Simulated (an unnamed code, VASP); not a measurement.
# Cu in VASP and in the unnamed code

```
Cu
1.0
     2.45807    0.00000    0.00000
    -1.22904    2.19459    0.00000
     0.00000    0.00000    4.11257
Cu
2
Cartesian
  0.0000 1.4631 1.0281
  1.2290 0.7315 3.0844
```

Change from the starting cell: strain -0.0300 x Voigt [1, 0, 0, 0, 0, 0], atoms carried along.

Alike in both runs: task single point; functional PBEsol; k mesh 24 × 24 × 12; occupations gaussian, width 0.15 eV; no spin polarisation.

|  | VASP | unnamed code |
| --- | --- | --- |
| version | VASP 6.6.1 | unnamed code |
| potentials or method | VASP PAW PBE potentials, release 64 (Cu) | scalar-relativistic, plane waves, PAW |
| plane-wave cutoff (eV) | 520 | 420 |
| valence electrons in the cell | 22 | 38 |

The unnamed code gave:

```
gap on the k mesh at the Fermi level (eV)                     : none
pressure (GPa)                                                : 3.7
traceless stress, the component that is largest in VASP (GPa) : 2.82
rms of the force components (eV/Å)                            : 0.036
```

What did VASP give for the same quantities?

gap on the k mesh at the Fermi level (eV): none; pressure (GPa): 5.3; traceless stress, the component that is largest in VASP (GPa): 2.84; rms of the force components (eV/Å): 0.036.

VASP's potentials were made for PBE, not for PBEsol. Atom by atom the forces differ by 0.000 eV/Å (rms over components). A gap of «none» marks a metal or a gap that the smearing closes. The functional is the same, so the differences come from potentials, cutoffs and numerics. VASP's potentials hold 22 valence electrons a cell and the unnamed code's 38, so a difference there can come from the potentials and not from the codes.

Time and hardware:

- unnamed code: 24 s of wall time on 1 thread of an Intel Xeon Platinum 8259CL (Skylake/Cascade Lake), started by `dft run input.yaml --threads 1 --pin off --max-ram 2560MiB --backend cpu --events-out ev --progress --plain --runs-dir out`.

Each run was timed once on a shared host, so it is rough. A time includes anything else that the run computed. The unnamed code was a development build.
